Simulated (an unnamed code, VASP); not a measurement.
## In3GeO2 in VASP and in the unnamed code

```
CELL_PARAMETERS angstrom
4.19696 0.00000 0.00000
0.00000 4.19696 0.00000
0.00000 0.00000 7.57475
ATOMIC_POSITIONS crystal
In 0.00000 0.00000 0.00000
In 0.00000 0.00000 0.34615
In 0.00000 0.00000 0.65385
Ge 0.50000 0.50000 0.00000
O 0.00000 0.50000 0.00000
O 0.50000 0.00000 0.00000
```

Alike in both runs: task relaxation of cell and atoms; functional PBE; k mesh 4 × 4 × 2; occupations gaussian, width 0.1 eV; no spin polarisation.

|  | VASP | unnamed code |
| --- | --- | --- |
| version | VASP 6.6.1 | unnamed code |
| potentials or method | VASP PAW PBE potentials, release 64 (In_d, Ge_d, O), cutoff 600 eV | scalar-relativistic, plane waves, PAW |
| valence electrons in the cell | 65 | 65 |

|  | VASP | unnamed code | unnamed code less VASP |
| --- | --- | --- | --- |
| gap on the k mesh at the Fermi level, each at its own relaxed structure (eV) | none | none | - |
| relaxed volume (Å³/atom) | 29.47 | 29.42 | -0.057 |
| relaxed cell length with the largest relative difference (Å) | 4.458 | 4.451 | -0.0071 |

A gap of «none» marks a metal or a gap that the smearing closes.

The k mesh is coarse, so the values compare programs but aren't converged. Noted on VASP's run: the volume moved by over 15 %.

Run times:

|  | VASP | unnamed code |
| --- | --- | --- |
| wall time | not given | 54 s |
| run on | 1 core | 1 thread |
| processor | Intel Xeon 6975P-C (Granite Rapids) | Arm Neoverse V1 |
| launch command | `mpirun -np 1 vasp_std > vasp.out` | `dft run input.yaml --threads 1 --pin off --max-ram 2560MiB --backend cpu --events-out ev --progress --plain --runs-dir out` |

Each time is that of a single run on a host shared with other jobs, which can slow it. The unnamed code's time covers its whole relaxation, of 9 steps. The unnamed code was a development build.
